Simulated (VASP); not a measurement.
Set up this calculation in VASP 6.6.1, as the native input.

| Item | Value |
| --- | --- |
| Task | single point |
| Functional | PBE |
| Potentials or basis | VASP PAW PBE potentials, release 64 (O, Hf_pv, Cr_pv, W_sv) |
| Cutoff | 520 eV |
| k mesh | 5 × 5 × 5 |
| Occupations | fermi-dirac, width 0.0509 eV |
| Spin | no spin polarisation |
| Dipole correction | no |
| Further INCAR settings | ALGO = Normal; EDIFF = 1e-06; NBANDS = 52 |

The structure of Hf2CrWO6 lies in POSCAR:

```
Hf2CrWO6
1.0
    0.0000000000      5.1048630900      0.0000000000
    5.1048630900      0.0000000000      0.0000000000
    2.5524315500      2.5524315500     -3.9569309000
O Hf Cr W
6 2 1 1
Direct
    0.2261000000      0.2261000000      0.5478000000
    0.7739000000      0.7739000000      0.4522000000
    0.2872000000      0.2070000000      0.0000000000
    0.2070000000      0.7128000000      0.0000000000
    0.7128000000      0.7930000000      0.0000000000
    0.7930000000      0.2872000000      0.0000000000
    0.7500000000      0.2500000000      0.5000000000
    0.2500000000      0.7500000000      0.5000000000
    0.5000000000      0.5000000000      0.0000000000
    0.0000000000      0.0000000000      0.0000000000
```

These files were run (other wordings do the same):

INCAR

```
SYSTEM = Hf2CrWO6
PREC = Accurate
ENCUT = 520
EDIFF = 1E-6
ISMEAR = -1
SIGMA = 0.0509
LREAL = .False.
LASPH = .True.
NELM = 100
ALGO = Normal
ISIF = 2
LWAVE = .False.
LCHARG = .True.
GGA = PE
LELF = .True.
LVHAR = .True.
NBANDS = 52
```

KPOINTS

```
Automatic mesh
0
Gamma
  5 5 5
  0 0 0
```

Potentials or basis: VASP PAW PBE potentials, release 64 (O, Hf_pv, Cr_pv, W_sv).

The run is started by

```bash
$ cat potpaw_PBE.64/O/POTCAR potpaw_PBE.64/Hf_pv/POTCAR potpaw_PBE.64/Cr_pv/POTCAR potpaw_PBE.64/W_sv/POTCAR > POTCAR
$ mpirun -np 1 vasp_std > vasp.out
```

It gave:

```json
{"Pressure": "39.2 GPa", "Largest force": "8.645 eV/Å", "Band gap on the k mesh": "zero (bands 41 and 42 overlap by 1.30 eV)"}
```

Caveat: the cell stands under pressure; spin-orbit coupling is left out, which moves the levels of the heavy elements; the run has no spin polarisation; semilocal functionals often make such compounds metallic where correlation or magnetic order opens a gap, which also shifts bond lengths; forces of over 1 eV/Å act on the atoms, so gaps and moduli don't describe the material at rest.

It took 4.7 min on 1 thread of Intel(R) Xeon(R) Platinum 8259CL CPU @ 2.50GHz (Skylake/Cascade Lake) (shared host), peak memory 0.3 GiB.
